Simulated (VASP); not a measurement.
# Bi (Im-3m) in VASP: notebook

Aim: see how the results for Bi move with the level of theory and the settings. Levels: PBEsol-based screened hybrid with 25 % exact exchange, B3LYP. Tasks: relaxation of cell and atoms, single point.

All numbers are computed with VASP 6.6.1; they aren't measurements. Logs are shortened: lines on timing, memory, paths and dates and some standing lists are left out, and cuts for length are marked.

## Step 1: The cell of the first run

Symmetry: Im-3m, No. 229, cubic system. Conventional cell: a = 3.963 Å, b = 3.963 Å, c = 3.963 Å, α = 90.00°, β = 90.00°, γ = 90.00°. Within 4.5 Å of Bi (site symmetry m-3m) lie 14 Bi at 3.43 to 3.96 Å.

This isn't the form of Bi at room conditions, which is rhombohedral.

## Step 2: Relaxation of cell and atoms, PBEsol-based screened hybrid with 25 % exact exchange

File POSCAR:

```
Bi
1.0
   -1.9814305318      1.9814305318      1.9814305318
    1.9814305318     -1.9814305318      1.9814305318
    1.9814305318      1.9814305318     -1.9814305318
Bi
1
Direct
    0.0000000000      0.0000000000      0.0000000000
```

File INCAR.step1:

```
ALGO = Normal
EDIFF = 1E-5
EDIFFG = -0.005
ENCUT = 500
GGA = PE
GGA_COMPAT = F
IBRION = 2
ISIF = 3
ISMEAR = -1
KPAR = 8
LASPH = T
LCHARG = F
LREAL = F
LWAVE = T
NBANDS = 14
NELM = 120
NELMIN = 4
NSW = 100
PREC = Accurate
SIGMA = 0.05
```

File INCAR.step2:

```
AEXX = 0.25
ALGO = Normal
EDIFF = 1E-7
EDIFFG = -0.01
ENCUT = 500
GGA = PS
GGA_COMPAT = F
HFSCREEN = 0.207
IBRION = 2
ISIF = 3
ISMEAR = -1
ISTART = 1
KPAR = 8
LASPH = T
LCHARG = F
LHFCALC = T
LREAL = F
LWAVE = F
NELM = 120
NELMIN = 4
NSW = 60
PREC = Accurate
PRECFOCK = Normal
SIGMA = 0.05
```

File KPOINTS:

```
k-points
0
Gamma
  5 5 5
```

Potentials or basis: VASP PAW PBE potentials, release 64 (Bi_d).

Run with:

```sh
$ cat potpaw_PBE.64/Bi_d/POTCAR > POTCAR
$ cp INCAR.step1 INCAR
$ mpirun -np 8 vasp_std > vasp.out
$ cp INCAR.step2 INCAR
$ mpirun -np 8 vasp_std > vasp.out
```

OUTCAR:

```text
AEXX = 0.25
   EDIFF = 1E-7
   EDIFFG = -0.01
   ENCUT = 500
   GGA = PS
   HFSCREEN = 0.207
   IBRION = 2
   ISIF = 3
   ISMEAR = -1
   ISTART = 1
   LASPH = T
   LHFCALC = T
   LREAL = F
   NELM = 120
   NELMIN = 4
   NSW = 60
   PREC = Accurate
   PRECFOCK = Normal

 ion  position               nearest neighbor table
   1  0.000  0.000  0.000-

  LATTYP: Found a body centered cubic cell.
 ALAT       =     3.9628610636

  Lattice vectors:

 A1 = (  -1.9814305318,   1.9814305318,   1.9814305318)
 A2 = (   1.9814305318,  -1.9814305318,   1.9814305318)
 A3 = (   1.9814305318,   1.9814305318,  -1.9814305318)

Analysis of symmetry for initial positions (statically):
=====================================================================
 Subroutine PRICEL returns:
 Original cell was already a primitive cell.

 Routine SETGRP: Setting up the symmetry group for a
 body centered cubic supercell.

 Subroutine GETGRP returns: Found 48 space group operations
 (whereof 48 operations were pure point group operations)
 out of a pool of 48 trial point group operations.

The static configuration has the point symmetry O_h .

Analysis of symmetry for dynamics (positions and initial velocities):
=====================================================================
 Subroutine PRICEL returns:
 Original cell was already a primitive cell.

 Routine SETGRP: Setting up the symmetry group for a
 body centered cubic supercell.

 Subroutine GETGRP returns: Found 48 space group operations
 (whereof 48 operations were pure point group operations)
 out of a pool of 48 trial point group operations.

The dynamic configuration has the point symmetry O_h .

 Subroutine INISYM returns: Found 48 space group operations
 (whereof 48 operations are pure point group operations),
 and found     1 'primitive' translations

----------------------------------------------------------------------------------------

                                     Primitive cell

  volume of cell :      31.1169

  direct lattice vectors                    reciprocal lattice vectors
    -1.981430532  1.981430532  1.981430532     0.000000000  0.252342937  0.252342937
     1.981430532 -1.981430532  1.981430532     0.252342937  0.000000000  0.252342937
     1.981430532  1.981430532 -1.981430532     0.252342937  0.252342937  0.000000000

  length of vectors
     3.431938353  3.431938353  3.431938353     0.356866804  0.356866804  0.356866804

  position of ions in fractional coordinates (direct lattice)
     0.000000000  0.000000000  0.000000000

  ion indices of the primitive-cell ions
   primitive index   ion index
                 1           1

----------------------------------------------------------------------------------------

 KPOINTS: k-points

Automatic generation of k-mesh.
 Grid dimensions read from file:
 generate k-points for:    5    5    5

 Generating k-lattice:

  Cartesian coordinates                     Fractional coordinates (reciprocal lattice)
     0.000000000  0.050468587  0.050468587     0.200000000  0.000000000  0.000000000
     0.050468587  0.000000000  0.050468587     0.000000000  0.200000000  0.000000000
     0.050468587  0.050468587  0.000000000     0.000000000  0.000000000  0.200000000

  Length of vectors
     0.071373361  0.071373361  0.071373361

  Shift w.r.t. Gamma in fractional coordinates (k-lattice)
     0.000000000  0.000000000  0.000000000

 Subroutine IBZKPT returns following result:
 ===========================================

 Found     10 irreducible k-points:

 Following reciprocal coordinates:
            Coordinates               Weight
  0.000000  0.000000  0.000000      1.000000
  0.200000  0.000000  0.000000     12.000000
  0.400000  0.000000  0.000000     12.000000
  0.200000  0.200000  0.000000     24.000000
  0.400000  0.200000  0.000000     24.000000
  0.200000  0.200000  0.200000      8.000000
 -0.200000  0.200000  0.200000      6.000000
 -0.400000  0.400000  0.200000     24.000000
 -0.400000 -0.400000  0.200000      8.000000
 -0.400000  0.400000  0.400000      6.000000
   k-points           NKPTS =     10   k-points in BZ     NKDIM =    125   number of bands    NBANDS=     11
   number of dos      NEDOS =    301   number of ions     NIONS =      1
   total plane-waves  NPLWV =  21952
   dimension x,y,z NGX =    28 NGY =   28 NGZ =   28
   dimension x,y,z NGXF=    56 NGYF=   56 NGZF=   56
   ions per type =               1
   NGX,Y,Z   is equivalent  to a cutoff of  13.56, 13.56, 13.56 a.u.
   NGXF,Y,Z  is equivalent  to a cutoff of  27.13, 27.13, 27.13 a.u.
 SYSTEM =  unknown system
   PREC   = accura    normal or accurate (medium, high low for compatibility)
   ISTART =      1    job   : 0-new  1-cont  2-samecut
   ICHARG =      0    charge: 1-file 2-atom 10-const
   ISPIN  =      1    spin polarized calculation?
   LNONCOLLINEAR =      F non collinear calculations
   LSORBIT =      F    spin-orbit coupling
   LASPH  =      T    aspherical Exc in radial PAW
   ENCUT  =  500.0 eV  36.75 Ry    6.06 a.u.   6.26  6.26  6.26*2*pi/ulx,y,z
   NELM   =    120;   NELMIN=  4; NELMDL=  0     # of ELM steps
   EDIFF  = 0.1E-06   stopping-criterion for ELM
   LREAL  =      F    real-space projection
   EDIFFG = -.1E-01   stopping-criterion for IOM
   NSW    =     60    number of steps for IOM
   IBRION =      2    ionic relax: 0-MD 1-quasi-New 2-CG
   NFREE  =      1    steps in history (QN), initial steepest desc. (CG)
   ISIF   =      3    stress and relaxation
   ISYM   =      3    0-nonsym 1-usesym 2-fastsym
   POTIM  = 0.5000    time-step for ionic-motion
   TEBEG  =    0.0;   TEEND  =   0.0 temperature during run
   PSTRESS=    0.0 pullay stress
   NELECT =      15.0000    total number of electrons
   NUPDOWN=      -1.0000    fix difference up-down
   EMIN   =  10.00;   EMAX   =-10.00  energy-range for DOS
   EFERMI =   0.00;   METHOD = LEGACY
   ISMEAR =    -1;   SIGMA  =   0.05  broadening in eV -4-tet -1-fermi 0-gaus
   EFERMI_NEDOS =   21; number of points for ismear=-14 and -15
   IALGO  =     38    algorithm
   IMIX   =      1    mixing-type and parameters
     AMIX     =   0.40;   BMIX     =  1.00
     AMIX_MAG =   1.60;   BMIX_MAG =  1.00
  volume/ion in A,a.u.               =      31.12       209.99
  Fermi-wavevector in a.u.,A,eV,Ry     =   1.283630  2.425708 22.418388  1.647705
  Thomas-Fermi vector in A             =   2.415871
   LORBIT       =      0    0 simple, 1 ext, 2 COOP (PROOUT), +10 PAW based schemes
   GGA     = PS    functional components
   LHFCALC =     T    Hartree Fock is set to
   PRECFOCK=normal    Normal, Fast or Accurate (Low or Medium for compatibility)
   ENCUT4O =  -1.0   cutoff for four orbital integrals eV
   NKREDX  =     1    reduce k-point grid by
   NKREDY  =     1    reduce k-point grid by
   NKREDZ  =     1    reduce k-point grid by
   AEXX    =    0.2500 exact exchange contribution
   HFSCREEN=    0.2070 screening length (either q_TF or 0.3 A-1)
   HFSCREENC=   0.2070 screening length for correlation (either q_TF or 0.3 A-1)
   ENCUTFOCK=  -1.0 apply spherical cutoff to Coloumb kernel
   IVDW    =     0    specifies the selected vdW correction
   LEPSILON=     F    determine dielectric tensor
   LRPA    =     F    only Hartree local field effects (RPA)
 conjugate gradient relaxation of ions
 non-spin polarized calculation
  energy-cutoff  :      500.00
  volume of cell :       31.12
 maximum number of plane-waves:       802
 NGX is ok and might be reduce to    28

--------------------------------------- Ionic step        1  -------------------------------------------

 number of electron      14.9999994 magnetization

 Free energy of the ion-electron system (eV)
  ---------------------------------------------------
  ext. energy  EPLUGINS =         0.00000000
  ---------------------------------------------------
  free energy    TOTEN  =        -4.59833110 eV

  energy without entropy =       -4.57857727  energy(sigma->0) =       -4.58845419

------------------------ aborting loop because EDIFF is reached ----------------------------------------

  FORCE on cell =-STRESS in cart. coord.  units (eV):
  Direction    XX          YY          ZZ          XY          YZ          ZX
  --------------------------------------------------------------------------------------
  -------------------------------------------------------------------------------------
  Total       -0.5578430     -0.5578430     -0.5578430      0.0000000      0.0000000      0.0000000
  in kB      -28.7227529    -28.7227529    -28.7227529      0.0000000      0.0000000      0.0000000
  external PRESSURE =     -28.7227529 kB  Pullay stress =       0.0000000 kB

 VOLUME and BASIS-vectors are now :
 -----------------------------------------------------------------------------
  energy-cutoff  :      500.00
  volume of cell :       31.12
      direct lattice vectors                 reciprocal lattice vectors
    -1.981430532  1.981430532  1.981430532     0.000000000  0.252342937  0.252342937
     1.981430532 -1.981430532  1.981430532     0.252342937  0.000000000  0.252342937
     1.981430532  1.981430532 -1.981430532     0.252342937  0.252342937  0.000000000
[... 71 lines left out ...]
 POSITION                                       TOTAL-FORCE (eV/Angst)
 -----------------------------------------------------------------------------------
      0.00000     -0.00000      0.00000         0.000000      0.000000      0.000000
 -----------------------------------------------------------------------------------
    total drift:                               -0.000000      0.000000      0.000000

  FREE ENERGIE OF THE ION-ELECTRON SYSTEM (eV)
  ---------------------------------------------------
  free  energy   TOTEN  =        -4.6200744903 eV

  energy  without entropy=       -4.6010331950  energy(sigma->0) =       -4.61055384

--------------------------------------- Ionic step        4  -------------------------------------------

 number of electron      15.0000006 magnetization

 Free energy of the ion-electron system (eV)
  ---------------------------------------------------
  ext. energy  EPLUGINS =         0.00000000
  ---------------------------------------------------
  free energy    TOTEN  =        -4.62003554 eV

  energy without entropy =       -4.60109581  energy(sigma->0) =       -4.61056568

 E-fermi :   8.8154     XC(G=0):  -8.8611

 val. band max:        8.7599964610   @ k =  -0.4000   0.4000   0.2000
 cond. band min:       8.9064038624   @ k =   0.2000   0.2000   0.0000
 fundamental gap:      0.1464074014
 Fermi energy:         8.8154395613

 k-point     1 :       0.0000    0.0000    0.0000
  band No.  band energies     occupation
      1     -16.6882      2.00000
      2     -16.6882      2.00000
      3     -16.6882      2.00000
      4     -16.5173      2.00000
      5     -16.5173      2.00000
      6      -6.9588      2.00000
      7      14.7965      0.00000
      8      14.7965      0.00000
      9      14.7965      0.00000
     10      19.3744      0.00000
     11      19.8633      0.00000

 k-point     2 :       0.2000    0.0000    0.0000
  band No.  band energies     occupation
      1     -16.7071      2.00000
      2     -16.6632      2.00000
      3     -16.5949      2.00000
      4     -16.5362      2.00000
      5     -16.5216      2.00000
      6      -6.0866      2.00000
      7       9.4688      0.00000
      8      12.7948      0.00000
      9      13.9952      0.00000
     10      16.9691      0.00000
     11      18.0897      0.00000
[... 132 lines left out ...]
 POSITION                                       TOTAL-FORCE (eV/Angst)
 -----------------------------------------------------------------------------------
      0.00000     -0.00000      0.00000         0.000000     -0.000000     -0.000000
 -----------------------------------------------------------------------------------
    total drift:                                0.000001      0.000000      0.000001

  FREE ENERGIE OF THE ION-ELECTRON SYSTEM (eV)
  ---------------------------------------------------
  free  energy   TOTEN  =        -4.6200355416 eV

  energy  without entropy=       -4.6010958117  energy(sigma->0) =       -4.61056568

 reached required accuracy - stopping structural energy minimisation
```

Wall time 9.6 min (8 MPI ranks of Intel Xeon Platinum 8375C at 2.90GHz (Ice Lake), shared host); peak memory 0.25 GiB.

What came out:

```
Free energy                           : -4.6200 eV
Relaxed volume                        : 29.18 Å³/atom
Relaxed cell                          : a = 3.359 Å, b = 3.359 Å, c = 3.359 Å, α = 109.47°, β = 109.47°, γ = 109.47°
Space group after relaxing (to 0.1 Å) : Im-3m (No. 229)
Energy gained by relaxing             : 21.7 meV/atom
Ionic steps                           : 4
Pressure after relaxing               : 0.0 GPa
Band gap on the k mesh                : zero (an odd number of electrons rules out a gap without spin polarisation)
```

Step by step:
| step | energy change (eV) | largest force (eV/Å) | pressure (GPa) | volume (Å³) |
| --- | --- | --- | --- | --- |
| 1 | 0.0000 | 0.0000 | -2.87 | 31.12 |
| 2 | -0.0204 | 0.0000 | 1.00 | 28.67 |
| 3 | -0.0217 | 0.0000 | 0.16 | 29.08 |
| 4 | -0.0217 | 0.0000 | -0.01 | 29.18 |

Final structure:
```
CELL_PARAMETERS angstrom
-1.93933 1.93933 1.93933
1.93933 -1.93933 1.93933
1.93933 1.93933 -1.93933
ATOMIC_POSITIONS crystal
Bi 0.00000 0.00000 0.00000
```

Levels at points of the mesh, in eV from the Fermi level:
```csv
k point,band 5,band 6,band 7,band 8,band 9,band 10
"(0.00, 0.00, 0.00)",-25.33,-15.77,5.98,5.98,5.98,10.56
```

Caveat: the k points lie up to 0.46 Å⁻¹ apart in the final cell, too coarse for converged energies and pressures of a metal; the PAW data sets were made with another functional, which shifts forces and pressure a little; spin-orbit coupling is left out, which moves the levels of the heavy elements.

(Part 1 of 3 ends here.)

The gap in the log of VASP goes by the Fermi energy; the results here count the filled bands.